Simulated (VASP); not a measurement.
Input of a VASP 6.6.1 run:

INCAR

```
PREC = Accurate
ENCUT = 500
EDIFF = 1E-7
ISMEAR = 0
SIGMA = 0.02
LREAL = F
LASPH = T
NELM = 120
ALGO = Normal
ISIF = 3
LWAVE = F
LCHARG = F
GGA = PE
IBRION = 2
NSW = 100
EDIFFG = -0.005
GGA_COMPAT = F
NELMIN = 4
```

Contents of KPOINTS:

```
regular mesh
0
Gamma
  6 6 6
```

The input POSCAR:

```
KCl
1.0
    0.0000000000      3.1561000000      3.1561000000
    3.1561000000      0.0000000000      3.1561000000
    3.1561000000      3.1561000000      0.0000000000
K Cl
1 1
Direct
    0.0000000000      0.0000000000      0.0000000000
    0.5000000000      0.5000000000      0.5000000000
```

Potentials or basis: VASP PAW PBE potentials, release 64 (K_sv, Cl).

Launch:

```console
$ cat potpaw_PBE.64/K_sv/POTCAR potpaw_PBE.64/Cl/POTCAR > POTCAR
$ mpirun -np 1 vasp_std > vasp.out
```

(1) What does it give for the space group after relaxing (to 0.1 Å)?

(2) What does it give for the relaxed volume?

(3) Predict the band gap on the k mesh.

(4) Predict the relaxed cell.

Answers

(1) Fm-3m (No. 225).

(2) 32.49 Å³/atom.

(3) 5.04 eV.

(4) a = 4.513 Å, b = 4.513 Å, c = 4.513 Å, α = 60.00°, β = 60.00°, γ = 60.00°.

Timing: the PBE cell relaxation behind this (2 atoms in its input) took 45 s (wall time) on one MPI rank of Intel Xeon (Emerald Rapids). The host was shared, so the time is rough.
